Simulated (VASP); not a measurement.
# ZnSiP2 (I-42d) in VASP: a series of runs

ZnSiP2 is run at these levels: PBEsol; tasks: single point.

Everything below comes from runs of VASP 6.6.1. Logs are shortened: lines on timing, memory, paths and dates and some standing lists are left out, and cuts for length are marked.

## Step 1: The cell of the first run

It takes space group I-42d (No. 122, tetragonal). Conventional cell: a = 5.264 Å, b = 5.264 Å, c = 10.247 Å, α = 90.00°, β = 90.00°, γ = 90.00°. Zn (site symmetry -4) has 4 P at 2.31 Å within 3.1 Å. P (site symmetry 2) has 2 Si at 2.21 Å and 2 Zn at 2.31 Å within 2.9 Å. Within 2.9 Å of Si (site symmetry -4) lie 4 P at 2.21 Å.

## Step 2: Single point, PBEsol (17.74 Å³/atom)

The input, INCAR:

```
PREC = Accurate
ENCUT = 500
EDIFF = 1E-6
ISMEAR = -1
SIGMA = 0.05
LREAL = False
LASPH = True
NELM = 120
ALGO = Normal
ISIF = 2
LWAVE = False
LCHARG = False
GGA = PS
NBANDS = 36
GGA_COMPAT = False
```

The input, KPOINTS:

```
regular mesh
0
Gamma
  7 7 7
```

The input, POSCAR:

```
ZnSiP2
1.0
   -2.6318571686      2.6318571686      5.1232653551
    2.6318571686     -2.6318571686      5.1232653551
    2.6318571686      2.6318571686     -5.1232653551
Zn P Si
2 4 2
Direct
    0.7500000000      0.2500000000      0.5000000000
    0.0000000000      0.0000000000      0.0000000000
    0.1423012000      0.6250000000      0.0173012000
    0.6076988000      0.1250000000      0.9826988000
    0.8750000000      0.8576988000      0.4826988000
    0.3750000000      0.3923012000      0.5173012000
    0.2500000000      0.7500000000      0.5000000000
    0.5000000000      0.5000000000      0.0000000000
```

Potentials or basis: VASP PAW PBE potentials, release 64 (Zn, P, Si).

Launch:

```bash
cat potpaw_PBE.64/Zn/POTCAR potpaw_PBE.64/P/POTCAR potpaw_PBE.64/Si/POTCAR > POTCAR
mpirun -np 1 vasp_std > vasp.out
```

OUTCAR:

```text
PREC = Accurate
   ENCUT = 500
   EDIFF = 1E-6
   ISMEAR = -1
   LREAL = False
   LASPH = True
   NELM = 120
   ISIF = 2
   GGA = PS

 ion  position               nearest neighbor table
   1  0.750  0.250  0.500-   3 2.31   5 2.31   6 2.31   4 2.31
   2  0.000  0.000  0.000-   6 2.31   3 2.31   4 2.31   5 2.31
   3  0.142  0.625  0.017-   7 2.21   8 2.21   2 2.31   1 2.31
   4  0.608  0.125  0.983-   7 2.21   8 2.21   1 2.31   2 2.31
   5  0.875  0.858  0.483-   7 2.21   8 2.21   2 2.31   1 2.31
   6  0.375  0.392  0.517-   8 2.21   7 2.21   1 2.31   2 2.31
   7  0.250  0.750  0.500-   3 2.21   4 2.21   5 2.21   6 2.21
   8  0.500  0.500  0.000-   6 2.21   4 2.21   5 2.21   3 2.21

  LATTYP: Found a body centered tetragonal cell.
 ALAT       =     5.2637143372
 C/A-ratio  =     1.9466350288

  Lattice vectors:

 A1 = (  -2.6318571686,   2.6318571686,   5.1232653551)
 A2 = (   2.6318571686,  -2.6318571686,   5.1232653551)
 A3 = (   2.6318571686,   2.6318571686,  -5.1232653551)

Analysis of symmetry for initial positions (statically):
=====================================================================
 Subroutine PRICEL returns:
 Original cell was already a primitive cell.

 Routine SETGRP: Setting up the symmetry group for a
 body centered tetragonal supercell.

 Subroutine GETGRP returns: Found  8 space group operations
 (whereof  4 operations were pure point group operations)
 out of a pool of 16 trial point group operations.

The static configuration has the point symmetry S_4 .
 The point group associated with its full space group is D_2d.

Analysis of symmetry for dynamics (positions and initial velocities):
=====================================================================
 Subroutine PRICEL returns:
 Original cell was already a primitive cell.

 Routine SETGRP: Setting up the symmetry group for a
 body centered tetragonal supercell.

 Subroutine GETGRP returns: Found  8 space group operations
 (whereof  4 operations were pure point group operations)
 out of a pool of 16 trial point group operations.

The dynamic configuration has the point symmetry S_4 .
 The point group associated with its full space group is D_2d.

 Subroutine INISYM returns: Found  8 space group operations
 (whereof  4 operations are pure point group operations),
 and found     1 'primitive' translations

----------------------------------------------------------------------------------------

                                     Primitive cell

  volume of cell :     141.9487

  direct lattice vectors                    reciprocal lattice vectors
    -2.631857169  2.631857169  5.123265355     0.000000000  0.189979915  0.097594008
     2.631857169 -2.631857169  5.123265355     0.189979915  0.000000000  0.097594008
     2.631857169  2.631857169 -5.123265355     0.189979915  0.189979915  0.000000000

  length of vectors
     6.332550214  6.332550214  6.332550214     0.213581269  0.213581269  0.268672172

  position of ions in fractional coordinates (direct lattice)
     0.750000000  0.250000000  0.500000000
     0.000000000  0.000000000  0.000000000
     0.142301200  0.625000000  0.017301200
     0.607698800  0.125000000  0.982698800
     0.875000000  0.857698800  0.482698800
     0.375000000  0.392301200  0.517301200
     0.250000000  0.750000000  0.500000000
     0.500000000  0.500000000  0.000000000

  ion indices of the primitive-cell ions
   primitive index   ion index
                 1           1
                 2           2
                 3           3
                 4           4
                 5           5
                 6           6
                 7           7
                 8           8

----------------------------------------------------------------------------------------

 KPOINTS: regular mesh

Automatic generation of k-mesh.
 Grid dimensions read from file:
 generate k-points for:    7    7    7

 Generating k-lattice:

  Cartesian coordinates                     Fractional coordinates (reciprocal lattice)
     0.000000000  0.027139988  0.013942001     0.142857143 -0.000000000  0.000000000
     0.027139988  0.000000000  0.013942001    -0.000000000  0.142857143  0.000000000
     0.027139988  0.027139988  0.000000000     0.000000000  0.000000000  0.142857143

  Length of vectors
     0.030511610  0.030511610  0.038381739

  Shift w.r.t. Gamma in fractional coordinates (k-lattice)
     0.000000000  0.000000000  0.000000000

 Subroutine IBZKPT returns following result:
 ===========================================

 Found     40 irreducible k-points:

 Following reciprocal coordinates:
            Coordinates               Weight
  0.000000  0.000000  0.000000      1.000000
  0.142857 -0.000000  0.000000      8.000000
  0.285714 -0.000000  0.000000      8.000000
  0.428571 -0.000000  0.000000      8.000000
  0.142857  0.142857  0.000000      8.000000
  0.285714  0.142857  0.000000     16.000000
[... 16 lines left out ...]
 -0.142857  0.285714  0.142857      8.000000
 -0.428571  0.428571  0.142857      8.000000
 [... further k-points ...]
   k-points           NKPTS =     40   k-points in BZ     NKDIM =     40   number of bands    NBANDS=     36
   number of dos      NEDOS =    301   number of ions     NIONS =      8
   total plane-waves  NPLWV = 110592
   dimension x,y,z NGX =    48 NGY =   48 NGZ =   48
   dimension x,y,z NGXF=    96 NGYF=   96 NGZF=   96
   ions per type =               2   4   2
   NGX,Y,Z   is equivalent  to a cutoff of  12.60, 12.60, 12.60 a.u.
   NGXF,Y,Z  is equivalent  to a cutoff of  25.20, 25.20, 25.20 a.u.
 SYSTEM =  unknown system
   PREC   = accura    normal or accurate (medium, high low for compatibility)
   ISTART =      0    job   : 0-new  1-cont  2-samecut
   ICHARG =      2    charge: 1-file 2-atom 10-const
   ISPIN  =      1    spin polarized calculation?
   LNONCOLLINEAR =      F non collinear calculations
   LSORBIT =      F    spin-orbit coupling
   LASPH  =      T    aspherical Exc in radial PAW
   ENCUT  =  500.0 eV  36.75 Ry    6.06 a.u.  11.55 11.55 11.55*2*pi/ulx,y,z
   NELM   =    120;   NELMIN=  2; NELMDL= -5     # of ELM steps
   EDIFF  = 0.1E-05   stopping-criterion for ELM
   LREAL  =      F    real-space projection
   EDIFFG = 0.1E-04   stopping-criterion for IOM
   NSW    =      0    number of steps for IOM
   IBRION =     -1    ionic relax: 0-MD 1-quasi-New 2-CG
   NFREE  =      0    steps in history (QN), initial steepest desc. (CG)
   ISIF   =      2    stress and relaxation
   ISYM   =      2    0-nonsym 1-usesym 2-fastsym
   POTIM  = 0.5000    time-step for ionic-motion
   TEBEG  =    0.0;   TEEND  =   0.0 temperature during run
   PSTRESS=    0.0 pullay stress
   NELECT =      52.0000    total number of electrons
   NUPDOWN=      -1.0000    fix difference up-down
   EMIN   =  10.00;   EMAX   =-10.00  energy-range for DOS
   EFERMI =   0.00;   METHOD = LEGACY
   ISMEAR =    -1;   SIGMA  =   0.05  broadening in eV -4-tet -1-fermi 0-gaus
   EFERMI_NEDOS =   21; number of points for ismear=-14 and -15
   IALGO  =     38    algorithm
   IMIX   =      4    mixing-type and parameters
     AMIX     =   0.40;   BMIX     =  1.00
     AMIX_MAG =   1.60;   BMIX_MAG =  1.00
  volume/ion in A,a.u.               =      17.74       119.74
  Fermi-wavevector in a.u.,A,eV,Ry     =   1.171383  2.213592 18.669062  1.372137
  Thomas-Fermi vector in A             =   2.307827
   LORBIT       =      0    0 simple, 1 ext, 2 COOP (PROOUT), +10 PAW based schemes
   GGA     = PS    functional components
   LHFCALC =     F    Hartree Fock is set to
   AEXX    =    0.0000 exact exchange contribution
   IVDW    =     0    specifies the selected vdW correction
   LEPSILON=     F    determine dielectric tensor
   LRPA    =     F    only Hartree local field effects (RPA)
 non-spin polarized calculation
  energy-cutoff  :      500.00
  volume of cell :      141.95
 maximum number of plane-waves:      3651
 NGX is ok and might be reduce to    48
   NGX = 23   NGY = 23   NGZ = 23

 number of electron      51.9999991 magnetization

 Free energy of the ion-electron system (eV)
  ---------------------------------------------------
  ext. energy  EPLUGINS =         0.00000000
  ---------------------------------------------------
  free energy    TOTEN  =       -40.08809532 eV

  energy without entropy =      -40.08809502  energy(sigma->0) =      -40.08809517

 E-fermi :   5.7279     XC(G=0): -10.2498

 val. band max:        5.1963051858   @ k =   0.0000   0.0000   0.0000
 cond. band min:       6.2595097151   @ k =   0.0000   0.0000   0.0000
 fundamental gap:      1.0632045294
 Fermi energy:         5.7278975899

 k-point     1 :       0.0000    0.0000    0.0000
  band No.  band energies     occupation
      1      -8.3295      2.00000
      2      -5.1405      2.00000
      3      -5.1274      2.00000
      4      -5.1274      2.00000
      5      -3.6629      2.00000
      6      -1.8794      2.00000
[... 28 lines left out ...]
     35      10.5876      0.00000
     36      10.9336      0.00000

 k-point     2 :       0.1429   -0.0000    0.0000
  band No.  band energies     occupation
      1      -8.2294      2.00000
      2      -5.3942      2.00000
      3      -5.2162      2.00000
      4      -5.1736      2.00000
      5      -3.4302      2.00000
      6      -1.9283      2.00000
[... 28 lines left out ...]
     35      10.4024      0.00000
     36      11.0825      0.00000

 k-point     3 :       0.2857   -0.0000    0.0000
  band No.  band energies     occupation
      1      -7.9442      2.00000
      2      -5.9480      2.00000
      3      -5.3751      2.00000
      4      -5.2808      2.00000
      5      -3.0406      2.00000
      6      -2.1132      2.00000
[... 28 lines left out ...]
     35      10.6128      0.00000
     36      11.1780      0.00000

 k-point     4 :       0.4286   -0.0000    0.0000
  band No.  band energies     occupation
      1      -7.5642      2.00000
      2      -6.5077      2.00000
      3      -5.4896      2.00000
      4      -5.3578      2.00000
      5      -2.8066      2.00000
      6      -2.2115      2.00000
[... 28 lines left out ...]
     35      10.5489      0.00000
     36      10.7062      0.00000

 k-point     5 :       0.1429    0.1429    0.0000
  band No.  band energies     occupation
      1      -8.0882      2.00000
      2      -5.6768      2.00000
      3      -5.3211      2.00000
      4      -5.2521      2.00000
      5      -3.1544      2.00000
      6      -2.0352      2.00000
[... 655 lines left out ...]
 k-point    22 :      -0.2857    0.2857    0.1429
  band No.  band energies     occupation
      1      -7.6170      2.00000
      2      -6.2226      2.00000
      3      -5.7921      2.00000
      4      -5.2027      2.00000
      5      -2.7858      2.00000
      6      -2.1893      2.00000
[... 28 lines left out ...]
     35      10.9124      0.00000
     36      11.1400      0.00000

 k-point    23 :      -0.1429    0.2857    0.1429
  band No.  band energies     occupation
      1      -7.6712      2.00000
      2      -6.2689      2.00000
      3      -5.7354      2.00000
      4      -5.1495      2.00000
      5      -2.8373      2.00000
      6      -2.1832      2.00000
[... 28 lines left out ...]
     35      11.1720      0.00000
     36      11.3867      0.00000

 k-point    24 :      -0.4286    0.4286    0.1429
  band No.  band energies     occupation
      1      -7.0956      2.00000
      2      -6.6567      2.00000
      3      -5.8454      2.00000
      4      -5.5317      2.00000
      5      -2.4539      2.00000
      6      -2.2979      2.00000
[... 28 lines left out ...]
     35      10.3857      0.00000
     36      10.6344      0.00000

 [... further k-points ...]
[... 5 lines left out ...]
  --------------------------------------------------------------------------------------
  -------------------------------------------------------------------------------------
  Total        5.2493639      5.2493639      5.2545735      0.0000000      0.0000000      0.0000000
  in kB       59.2496500     59.2496500     59.3084506      0.0000000      0.0000000      0.0000000
  external PRESSURE =      59.2692502 kB  Pullay stress =       0.0000000 kB

 VOLUME and BASIS-vectors are now :
 -----------------------------------------------------------------------------
  energy-cutoff  :      500.00
  volume of cell :      141.95
      direct lattice vectors                 reciprocal lattice vectors
    -2.631857169  2.631857169  5.123265355     0.000000000  0.189979915  0.097594008
     2.631857169 -2.631857169  5.123265355     0.189979915  0.000000000  0.097594008
     2.631857169  2.631857169 -5.123265355     0.189979915  0.189979915  0.000000000

 POSITION                                       TOTAL-FORCE (eV/Angst)
 -----------------------------------------------------------------------------------
      0.00000      2.63186      2.56163         0.000000     -0.000000      0.000000
      0.00000      0.00000      0.00000         0.000000     -0.000000     -0.000000
      1.31593     -1.22486      3.84245         0.000000     -0.306881     -0.000000
      1.31593      3.85672     -1.28082         0.000000      0.306881      0.000000
      1.22486      1.31593      6.40408         0.306881     -0.000000      0.000000
      1.40700      1.31593      1.28082        -0.306881     -0.000000     -0.000000
      2.63186      0.00000      2.56163         0.000000     -0.000000     -0.000000
      0.00000      0.00000      5.12327         0.000000     -0.000000     -0.000000
 -----------------------------------------------------------------------------------
    total drift:                               -0.000003     -0.000003     -0.000002

  FREE ENERGIE OF THE ION-ELECTRON SYSTEM (eV)
  ---------------------------------------------------
  free  energy   TOTEN  =       -40.0880953193 eV

  energy  without entropy=      -40.0880950208  energy(sigma->0) =      -40.08809517
```

Run time: 4.6 min. Hardware: 1 thread of Intel Xeon Platinum 8259CL at 2.50GHz (Skylake/Cascade Lake), shared host; peak memory 0.41 GiB.

Results:

| Quantity | Value |
| --- | --- |
| Free energy | -40.0881 eV |
| Pressure | 5.9 GPa |
| Largest force | 0.307 eV/Å |
| Band gap on the k mesh | 1.06 eV |

Forces on the atoms (eV/Å):
```
Zn   0.000  0.000  0.000
Zn   0.000  0.000  0.000
P    0.000 -0.307  0.000
P    0.000  0.307  0.000
P    0.307  0.000  0.000
P   -0.307  0.000  0.000
Si   0.000  0.000  0.000
Si   0.000  0.000  0.000
```

Caveat: the cell stands under pressure; the PAW data sets were made with another functional, which shifts forces and pressure a little. A k mesh can miss the band edges.

## Step 3: Single point, PBEsol (18.12 Å³/atom)

This run uses another cell than the first one, of 18.12 Å³/atom.

The input, INCAR:

```
  PREC = Accurate
  ENCUT = 500
  EDIFF = 1E-6
  ISMEAR = -1
  SIGMA = 0.05
  LREAL = False
  LASPH = True
  NELM = 120
  ALGO = Normal
  ISIF = 2
  LWAVE = False
  LCHARG = False
  GGA = PS
  NBANDS = 36
  GGA_COMPAT = False
```

The input, KPOINTS:

```
Automatic mesh
0
Gamma
  7 7 7
```

POSCAR, as its differences from that of step 2:

```diff
@@ -2,5 +2,5 @@
 1.0
-   -2.6318571686      2.6318571686      5.1232653551
-    2.6318571686     -2.6318571686      5.1232653551
-    2.6318571686      2.6318571686     -5.1232653551
+   -2.6503919847      2.6503919847      5.1593458773
+    2.6503919847     -2.6503919847      5.1593458773
+    2.6503919847      2.6503919847     -5.1593458773
 Zn P Si
```

Potentials or basis: VASP PAW PBE potentials, release 64 (Zn, P, Si).

Launch:

```bash
cat potpaw_PBE.64/Zn/POTCAR potpaw_PBE.64/P/POTCAR potpaw_PBE.64/Si/POTCAR > POTCAR
mpirun -np 1 vasp_std > vasp.out
```

Wall time 3.8 min (1 thread of Intel Xeon Platinum 8259CL at 2.50GHz (Skylake/Cascade Lake), shared host); peak memory 0.41 GiB.

Results (log left out):

* Free energy: -40.1772 eV
* Pressure: 3.5 GPa
* Largest force: 0.249 eV/Å
* Band gap on the k mesh: 1.11 eV

Forces in eV/Å, atoms in the order of the input:
```
Zn   0.000  0.000  0.000
Zn   0.000  0.000  0.000
P    0.000 -0.249  0.000
P    0.000  0.249  0.000
P    0.249  0.000  0.000
P   -0.249  0.000  0.000
Si   0.000  0.000  0.000
Si   0.000  0.000  0.000
```

Levels at points of the mesh, in eV from the valence-band top:
| k point | band 24 | band 25 | band 26 | band 27 | band 28 | band 29 |
| --- | --- | --- | --- | --- | --- | --- |
| (0.00, 0.00, 0.00) | -0.13 | -0.13 | 0.00 | 1.11 | 1.76 | 2.96 |

Caveat: the cell stands under pressure; the PAW data sets were made with another functional, which shifts forces and pressure a little.

## Step 4: Single point, PBEsol (18.50 Å³/atom)

This run uses another cell than the first one, of 18.50 Å³/atom.

The input, INCAR:

```
PREC = Accurate ; ENCUT = 500
EDIFF = 1E-6 ; ISMEAR = -1
SIGMA = 0.05 ; LREAL = False
LASPH = True ; NELM = 120
ALGO = Normal ; ISIF = 2
LWAVE = False ; LCHARG = True
GGA = PS ; LELF = True
LVHAR = True ; NBANDS = 36
GGA_COMPAT = False
```

KPOINTS is that of step 3.

POSCAR, as its differences from that of step 3:

```diff
@@ -2,5 +2,5 @@
 1.0
-   -2.6503919847      2.6503919847      5.1593458773
-    2.6503919847     -2.6503919847      5.1593458773
-    2.6503919847      2.6503919847     -5.1593458773
+   -2.6686711277      2.6686711277      5.1949286974
+    2.6686711277     -2.6686711277      5.1949286974
+    2.6686711277      2.6686711277     -5.1949286974
 Zn P Si
```

Launch:

```bash
cat potpaw_PBE.64/Zn/POTCAR potpaw_PBE.64/P/POTCAR potpaw_PBE.64/Si/POTCAR > POTCAR
mpirun -np 1 vasp_std > vasp.out
```

It took 3.8 min on 1 thread of Intel Xeon Platinum 8259CL at 2.50GHz (Skylake/Cascade Lake), shared host; peak memory 0.42 GiB.

Results (log left out):

```
Free energy            : -40.2234 eV
Pressure               : 1.4 GPa
Largest force          : 0.195 eV/Å
Band gap on the k mesh : 1.15 eV
```

Forces in eV/Å, atoms in the order of the input:
```
Zn   0.000  0.000  0.000
Zn   0.000  0.000  0.000
P    0.000 -0.195  0.000
P    0.000  0.195  0.000
P    0.195  0.000  0.000
P   -0.195  0.000  0.000
Si   0.000  0.000  0.000
Si   0.000  0.000  0.000
```

Levels at points of the mesh, in eV from the valence-band top:
```tsv
k point	band 23	band 24	band 25	band 26	band 27	band 28	band 29	band 30
(0.00, 0.00, 0.00)	-2.43	-0.13	-0.13	0.00	1.15	1.78	2.77	3.30
```

Caveat: the PAW data sets were made with another functional, which shifts forces and pressure a little. A k mesh can miss the band edges.

## Step 5: Single point, PBEsol (19.25 Å³/atom)

This run uses another cell than the first one, of 19.25 Å³/atom.

The input, INCAR:

```
PREC = Accurate
ENCUT = 500
EDIFF = 1E-6
ISMEAR = -1
SIGMA = 0.05
LREAL = False
LASPH = True
NELM = 120
ALGO = Normal
ISIF = 2
LWAVE = False
LCHARG = False
GGA = PS
NBANDS = 36
GGA_COMPAT = False
```

KPOINTS is that of step 4.

POSCAR, as its differences from that of step 4:

```diff
@@ -2,5 +2,5 @@
 1.0
-   -2.6686711277      2.6686711277      5.1949286974
-    2.6686711277     -2.6686711277      5.1949286974
-    2.6686711277      2.6686711277     -5.1949286974
+   -2.7044964916      2.7044964916      5.2646676057
+    2.7044964916     -2.7044964916      5.2646676057
+    2.7044964916      2.7044964916     -5.2646676057
 Zn P Si
```

Launch:

```bash
cat potpaw_PBE.64/Zn/POTCAR potpaw_PBE.64/P/POTCAR potpaw_PBE.64/Si/POTCAR > POTCAR
mpirun -np 1 vasp_std > vasp.out
```

It took 3.4 min on 1 thread of Intel Xeon Platinum 8259CL at 2.50GHz (Skylake/Cascade Lake), shared host; peak memory 0.42 GiB.

Results (log left out):

```yaml
Free_energy: -40.2044 eV
Pressure: -2.3 GPa
Largest_force: 0.099 eV/Å
Band_gap_on_the_k_mesh: 1.23 eV
```

Forces on the atoms (eV/Å):
```
Zn   0.000  0.000  0.000
Zn   0.000  0.000  0.000
P    0.000 -0.099  0.000
P    0.000  0.099  0.000
P    0.099  0.000  0.000
P   -0.099  0.000  0.000
Si   0.000  0.000  0.000
Si   0.000  0.000  0.000
```

Levels at points of the mesh, in eV from the valence-band top:
```
           k point  band 23  band 24  band 25  band 26  band 27  band 28  band 29  band 30
(0.00, 0.00, 0.00)    -2.32    -0.13    -0.13     0.00     1.23     1.82     2.41     3.26
```

Caveat: the PAW data sets were made with another functional, which shifts forces and pressure a little. A k mesh can miss the band edges.

[end of part 1 of 2]
